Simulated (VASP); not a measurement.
# GaPt (P2_13) in VASP: single point with LDA

Aim: the single point of GaPt with LDA.

Program: VASP 6.6.1. These are calculated values, not measurements. Logs are shortened: lines on timing, memory, paths and dates and some standing lists are left out, and cuts for length are marked.

### Step 1. The cell of the first run

The structure is cubic, space group P2_13 (No. 198). The conventional cell has a = 4.922 Å, b = 4.922 Å, c = 4.922 Å, α = 90.00°, β = 90.00°, γ = 90.00°. Within 3.4 Å of Ga (site symmetry 3) lie 7 Pt at 2.60 to 2.67 Å and 6 Ga at 3.05 Å. Within 3.4 Å of Pt (site symmetry 3) lie 7 Ga at 2.60 to 2.67 Å and 6 Pt at 3.03 Å.

### Step 2. Single point, LDA

Contents of INCAR:

```
SYSTEM = GaPt
ALGO = Normal ; EDIFF = 1E-6
ENCUT = 500 ; GGA_COMPAT = .FALSE.
ISIF = 2 ; ISMEAR = 1
LASPH = .TRUE. ; LCHARG = .FALSE.
LREAL = .FALSE. ; LWAVE = .FALSE.
NBANDS = 56 ; NELM = 120
PREC = Accurate ; SIGMA = 0.05
```

Contents of KPOINTS:

```
k-points
0
G
  6 6 6
  0 0 0
```

Contents of POSCAR:

```
GaPt
1.0
    4.9218661800      0.0000000000      0.0000000000
    0.0000000000      4.9218661800      0.0000000000
    0.0000000000      0.0000000000      4.9218661800
Ga Pt
4 4
Direct
    0.0929778997      0.0929778997      0.0929778997
    0.4070221003      0.9070221003      0.5929778997
    0.9070221003      0.5929778997      0.4070221003
    0.5929778997      0.4070221003      0.9070221003
    0.3994335803      0.3994335803      0.3994335803
    0.1005664197      0.6005664197      0.8994335803
    0.6005664197      0.8994335803      0.1005664197
    0.8994335803      0.1005664197      0.6005664197
```

Potentials or basis: VASP PAW LDA potentials, release 64 (Ga_d, Pt).

The run is started by

```console
> cat potpaw_LDA.64/Ga_d/POTCAR potpaw_LDA.64/Pt/POTCAR > POTCAR
> mpirun -np 1 vasp_std > vasp.out
```

OUTCAR:

```text
SYSTEM = GaPt
   EDIFF = 1E-6
   ENCUT = 500
   ISIF = 2
   ISMEAR = 1
   LASPH = .TRUE.
   LREAL = .FALSE.
   NELM = 120
   PREC = Accurate

 ion  position               nearest neighbor table
   1  0.093  0.093  0.093-   6 2.60   7 2.60   8 2.60   5 2.61   6 2.67   8 2.67   7 2.67
   2  0.407  0.907  0.593-   5 2.60   8 2.60   7 2.60   6 2.61   7 2.67   5 2.67   8 2.67
   3  0.907  0.593  0.407-   5 2.60   8 2.60   6 2.60   7 2.61   8 2.67   6 2.67   5 2.67
   4  0.593  0.407  0.907-   6 2.60   7 2.60   5 2.60   8 2.61   6 2.67   5 2.67   7 2.67
   5  0.399  0.399  0.399-   2 2.60   3 2.60   4 2.60   1 2.61   2 2.67   4 2.67   3 2.67   6 3.03
                             7 3.03   8 3.03   6 3.03   7 3.03   8 3.03
   6  0.101  0.601  0.899-   1 2.60   4 2.60   3 2.60   2 2.61   3 2.67   1 2.67   4 2.67   8 3.03
                             5 3.03   5 3.03   8 3.03   7 3.03   7 3.03
   7  0.601  0.899  0.101-   1 2.60   4 2.60   2 2.60   3 2.61   4 2.67   2 2.67   1 2.67   8 3.03
                             5 3.03   8 3.03   5 3.03   6 3.03   6 3.03
   8  0.899  0.101  0.601-   2 2.60   3 2.60   1 2.60   4 2.61   2 2.67   1 2.67   3 2.67   7 3.03
                             5 3.03   7 3.03   6 3.03   6 3.03   5 3.03

  LATTYP: Found a simple cubic cell.
 ALAT       =     4.9218661800

  Lattice vectors:

 A1 = (   4.9218661800,   0.0000000000,   0.0000000000)
 A2 = (   0.0000000000,   4.9218661800,   0.0000000000)
 A3 = (   0.0000000000,   0.0000000000,   4.9218661800)

Analysis of symmetry for initial positions (statically):
=====================================================================
 Subroutine PRICEL returns:
 Original cell was already a primitive cell.

 Routine SETGRP: Setting up the symmetry group for a
 simple cubic supercell.

 Subroutine GETGRP returns: Found 12 space group operations
 (whereof  3 operations were pure point group operations)
 out of a pool of 48 trial point group operations.

The static configuration has the point symmetry C_3 .
 The point group associated with its full space group is T   .

Analysis of symmetry for dynamics (positions and initial velocities):
=====================================================================
 Subroutine PRICEL returns:
 Original cell was already a primitive cell.

 Routine SETGRP: Setting up the symmetry group for a
 simple cubic supercell.

 Subroutine GETGRP returns: Found 12 space group operations
 (whereof  3 operations were pure point group operations)
 out of a pool of 48 trial point group operations.

The dynamic configuration has the point symmetry C_3 .
 The point group associated with its full space group is T   .

 Subroutine INISYM returns: Found 12 space group operations
 (whereof  3 operations are pure point group operations),
 and found     1 'primitive' translations

----------------------------------------------------------------------------------------

                                     Primitive cell

  volume of cell :     119.2311

  direct lattice vectors                    reciprocal lattice vectors
     4.921866180  0.000000000  0.000000000     0.203174967  0.000000000  0.000000000
     0.000000000  4.921866180  0.000000000     0.000000000  0.203174967  0.000000000
     0.000000000  0.000000000  4.921866180     0.000000000  0.000000000  0.203174967

  length of vectors
     4.921866180  4.921866180  4.921866180     0.203174967  0.203174967  0.203174967

  position of ions in fractional coordinates (direct lattice)
     0.092977900  0.092977900  0.092977900
     0.407022100  0.907022100  0.592977900
     0.907022100  0.592977900  0.407022100
     0.592977900  0.407022100  0.907022100
     0.399433580  0.399433580  0.399433580
     0.100566420  0.600566420  0.899433580
     0.600566420  0.899433580  0.100566420
     0.899433580  0.100566420  0.600566420

  ion indices of the primitive-cell ions
   primitive index   ion index
                 1           1
                 2           2
                 3           3
                 4           4
                 5           5
                 6           6
                 7           7
                 8           8

----------------------------------------------------------------------------------------

 KPOINTS: k-points

Automatic generation of k-mesh.
 Grid dimensions read from file:
 generate k-points for:    6    6    6

 Generating k-lattice:

  Cartesian coordinates                     Fractional coordinates (reciprocal lattice)
     0.033862495  0.000000000  0.000000000     0.166666667  0.000000000  0.000000000
     0.000000000  0.033862495  0.000000000     0.000000000  0.166666667  0.000000000
     0.000000000  0.000000000  0.033862495     0.000000000  0.000000000  0.166666667

  Length of vectors
     0.033862495  0.033862495  0.033862495

  Shift w.r.t. Gamma in fractional coordinates (k-lattice)
     0.000000000  0.000000000  0.000000000

 Subroutine IBZKPT returns following result:
 ===========================================

 Found     24 irreducible k-points:

 Following reciprocal coordinates:
            Coordinates               Weight
  0.000000  0.000000  0.000000      1.000000
  0.166667  0.000000  0.000000      6.000000
  0.333333  0.000000  0.000000      6.000000
  0.500000  0.000000  0.000000      3.000000
  0.166667  0.166667  0.000000     12.000000
  0.333333  0.166667  0.000000     12.000000
[... 16 lines left out ...]
  0.500000  0.500000  0.333333      6.000000
  0.500000  0.500000  0.500000      1.000000
   k-points           NKPTS =     24   k-points in BZ     NKDIM =     24   number of bands    NBANDS=     56
   number of dos      NEDOS =    301   number of ions     NIONS =      8
   total plane-waves  NPLWV =  46656
   dimension x,y,z NGX =    36 NGY =   36 NGZ =   36
   dimension x,y,z NGXF=    72 NGYF=   72 NGZF=   72
   ions per type =               4   4
   NGX,Y,Z   is equivalent  to a cutoff of  12.16, 12.16, 12.16 a.u.
   NGXF,Y,Z  is equivalent  to a cutoff of  24.32, 24.32, 24.32 a.u.
 SYSTEM =  GaPt
   PREC   = accura    normal or accurate (medium, high low for compatibility)
   ISTART =      0    job   : 0-new  1-cont  2-samecut
   ICHARG =      2    charge: 1-file 2-atom 10-const
   ISPIN  =      1    spin polarized calculation?
   LNONCOLLINEAR =      F non collinear calculations
   LSORBIT =      F    spin-orbit coupling
   LASPH  =      T    aspherical Exc in radial PAW
   ENCUT  =  500.0 eV  36.75 Ry    6.06 a.u.   8.97  8.97  8.97*2*pi/ulx,y,z
   NELM   =    120;   NELMIN=  2; NELMDL= -5     # of ELM steps
   EDIFF  = 0.1E-05   stopping-criterion for ELM
   LREAL  =      F    real-space projection
   EDIFFG = 0.1E-04   stopping-criterion for IOM
   NSW    =      0    number of steps for IOM
   IBRION =     -1    ionic relax: 0-MD 1-quasi-New 2-CG
   NFREE  =      0    steps in history (QN), initial steepest desc. (CG)
   ISIF   =      2    stress and relaxation
   ISYM   =      2    0-nonsym 1-usesym 2-fastsym
   POTIM  = 0.5000    time-step for ionic-motion
   TEBEG  =    0.0;   TEEND  =   0.0 temperature during run
   PSTRESS=    0.0 pullay stress
   NELECT =      92.0000    total number of electrons
   NUPDOWN=      -1.0000    fix difference up-down
   EMIN   =  10.00;   EMAX   =-10.00  energy-range for DOS
   EFERMI =   0.00;   METHOD = LEGACY
   ISMEAR =     1;   SIGMA  =   0.05  broadening in eV -4-tet -1-fermi 0-gaus
   EFERMI_NEDOS =   21; number of points for ismear=-14 and -15
   IALGO  =     38    algorithm
   IMIX   =      4    mixing-type and parameters
     AMIX     =   0.40;   BMIX     =  1.00
     AMIX_MAG =   1.60;   BMIX_MAG =  1.00
  volume/ion in A,a.u.               =      14.90       100.58
  Fermi-wavevector in a.u.,A,eV,Ry     =   1.501554  2.837526 30.676574  2.254665
  Thomas-Fermi vector in A             =   2.612910
   LORBIT       =      0    0 simple, 1 ext, 2 COOP (PROOUT), +10 PAW based schemes
   GGA     = CA    functional components
   LHFCALC =     F    Hartree Fock is set to
   AEXX    =    0.0000 exact exchange contribution
   IVDW    =     0    specifies the selected vdW correction
   LEPSILON=     F    determine dielectric tensor
   LRPA    =     F    only Hartree local field effects (RPA)
 non-spin polarized calculation
 Methfessel and Paxton  Order N= 1 SIGMA  =   0.05
  energy-cutoff  :      500.00
  volume of cell :      119.23
 maximum number of plane-waves:      3048
   NGX = 17   NGY = 17   NGZ = 17

 number of electron      91.9999982 magnetization

 Free energy of the ion-electron system (eV)
  ---------------------------------------------------
  ext. energy  EPLUGINS =         0.00000000
  ---------------------------------------------------
  free energy    TOTEN  =       -49.69358333 eV

  energy without entropy =      -49.69282112  energy(sigma->0) =      -49.69332926

 E-fermi :   9.5807     XC(G=0): -13.1646

 val. band max:        9.5692436434   @ k =   0.3333   0.3333   0.3333
 cond. band min:       9.5858886220   @ k =   0.1667   0.1667   0.1667
 fundamental gap:      0.0166449786
 Fermi energy:         9.5806626683

 k-point     1 :       0.0000    0.0000    0.0000
  band No.  band energies     occupation
      1      -5.6440      2.00000
      2      -5.6440      2.00000
      3      -5.6440      2.00000
      4      -5.6283      2.00000
      5      -5.6283      2.00000
      6      -5.6283      2.00000
[... 48 lines left out ...]
     55      14.3616      0.00000
     56      14.3616      0.00000

 k-point     2 :       0.1667    0.0000    0.0000
  band No.  band energies     occupation
      1      -5.6556      2.00000
      2      -5.6502      2.00000
      3      -5.6386      2.00000
      4      -5.6313      2.00000
      5      -5.6286      2.00000
      6      -5.6120      2.00000
[... 48 lines left out ...]
     55      14.6279      0.00000
     56      15.2450      0.00000
[... 1237 lines left out ...]
     55      16.4773      0.00000
     56      16.4773      0.00000

 k-point    24 :       0.5000    0.5000    0.5000
  band No.  band energies     occupation
      1      -5.6368      2.00000
      2      -5.6368      2.00000
      3      -5.6368      2.00000
      4      -5.6368      2.00000
      5      -5.6094      2.00000
      6      -5.6094      2.00000
[... 48 lines left out ...]
     55      16.4890      0.00000
     56      16.4890      0.00000

------------------------ aborting loop because EDIFF is reached ----------------------------------------

  FORCE on cell =-STRESS in cart. coord.  units (eV):
  Direction    XX          YY          ZZ          XY          YZ          ZX
  --------------------------------------------------------------------------------------
  -------------------------------------------------------------------------------------
  Total       -4.6098916     -4.6098916     -4.6098916      0.0000000     -0.0000000      0.0000000
  in kB      -61.9458032    -61.9458032    -61.9458032      0.0000000     -0.0000000      0.0000000
  external PRESSURE =     -61.9458032 kB  Pullay stress =       0.0000000 kB

 VOLUME and BASIS-vectors are now :
 -----------------------------------------------------------------------------
  energy-cutoff  :      500.00
  volume of cell :      119.23
      direct lattice vectors                 reciprocal lattice vectors
     4.921866180  0.000000000  0.000000000     0.203174967  0.000000000  0.000000000
     0.000000000  4.921866180  0.000000000     0.000000000  0.203174967  0.000000000
     0.000000000  0.000000000  4.921866180     0.000000000  0.000000000  0.203174967

 POSITION                                       TOTAL-FORCE (eV/Angst)
 -----------------------------------------------------------------------------------
      0.45762      0.45762      0.45762        -0.009357     -0.009357     -0.009357
      2.00331      4.46424      2.91856         0.009357      0.009357     -0.009357
      4.46424      2.91856      2.00331         0.009357     -0.009357      0.009357
      2.91856      2.00331      4.46424        -0.009357      0.009357      0.009357
      1.96596      1.96596      1.96596        -0.038379     -0.038379     -0.038379
      0.49497      2.95591      4.42689         0.038379      0.038379     -0.038379
      2.95591      4.42689      0.49497         0.038379     -0.038379      0.038379
      4.42689      0.49497      2.95591        -0.038379      0.038379      0.038379
 -----------------------------------------------------------------------------------
    total drift:                               -0.000000     -0.000000     -0.000000

  FREE ENERGIE OF THE ION-ELECTRON SYSTEM (eV)
  ---------------------------------------------------
  free  energy   TOTEN  =       -49.6935833317 eV

  energy  without entropy=      -49.6928211156  energy(sigma->0) =      -49.69332926
```

It took 1.8 min on 1 thread of Intel Xeon (Emerald Rapids), shared host; peak memory 0.25 GiB.

What came out:

```yaml
Free_energy: -49.6936 eV
Pressure: -6.2 GPa
Largest_force: 0.066 eV/Å
Band_gap_on_the_k_mesh: zero (bands 46 and 47 overlap by 1.22 eV)
```

Forces in eV/Å, atoms in the order of the input:
```
Ga  -0.009 -0.009 -0.009
Ga   0.009  0.009 -0.009
Ga   0.009 -0.009  0.009
Ga  -0.009  0.009  0.009
Pt  -0.038 -0.038 -0.038
Pt   0.038  0.038 -0.038
Pt   0.038 -0.038  0.038
Pt  -0.038  0.038  0.038
```

Caveat: the cell stands under tension; spin-orbit coupling is left out, which moves the levels of the heavy elements.
